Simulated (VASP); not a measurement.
Write the native input for VASP 6.6.1 that does the following.

```yaml
Task: single point
Functional: LDA
Potentials_or_basis: VASP PAW LDA potentials, release 64 (Mn_pv, S)
Cutoff: 500 eV
k_mesh: 7 × 4 × 7
Occupations: fermi-dirac, width 0.1 eV
Spin: collinear spin, antiferromagnetic start
Starting_moments: "[4.8, -4.8, 0.0, 0.0] μB"
Hubbard_terms: Mn d U = 6.0 eV
Dipole_correction: no
Further_INCAR_settings: ALGO = Normal; EDIFF = 1e-06; NBANDS = 31
```

The structure of MnS lies in POSCAR:

```
MnS
1.0
    3.0990400000      0.0000000000      0.0000000000
    0.0000000000      6.1980800000      0.0000000000
    0.0000000000      0.0000000000      3.0990400000
Mn S
2 2
Direct
    0.5000000000      0.2500000000      0.5000000000
    0.5000000000      0.7500000000      0.5000000000
    0.0000000000      0.0000000000      0.0000000000
    0.0000000000      0.5000000000      0.0000000000
```

The input as run:

INCAR

```
SYSTEM = MnS
  ALGO = Normal
  EDIFF = 1E-6
  ENCUT = 500
  GGA_COMPAT = .False.
  ISIF = 2
  ISMEAR = -1
  ISPIN = 2
  LASPH = .True.
  LCHARG = .True.
  LDAU = .True.
  LDAUJ = 0 0
  LDAUL = 2 -1
  LDAUPRINT = 1
  LDAUTYPE = 2
  LDAUU = 6 0
  LELF = .True.
  LMAXMIX = 4
  LORBIT = 11
  LREAL = .False.
  LVHAR = .True.
  LWAVE = .False.
  MAGMOM = 4.8 -4.8 0 0
  NBANDS = 31
  NELM = 200
  PREC = Accurate
  SIGMA = 0.1
```

KPOINTS

```
k-points
0
Gamma
  7 4 7
  0 0 0
```

Potentials or basis: VASP PAW LDA potentials, release 64 (Mn_pv, S).

Run with:

```console
$ cat potpaw_LDA.64/Mn_pv/POTCAR potpaw_LDA.64/S/POTCAR > POTCAR
$ mpirun -np 1 vasp_std > vasp.out
```

Results of the run:

| Property | Result |
| --- | --- |
| Pressure | 8.6 GPa |
| Band gap on the k mesh | zero (filled and empty bands overlap) |
| Net moment | 0.00 μB per cell |
| Site moments | Mn +4.45, -4.45; S +0.00 μB |
| Valence electrons inside the program's atomic spheres | Mn 11.37; S 3.77 |

Caveat: the cell stands under pressure; the antiferromagnetic order is the one typed at the start, and another may lie lower.

Run time: 92 s on 1 thread of Intel Xeon 8481C (shared host), peak memory 0.2 GiB.
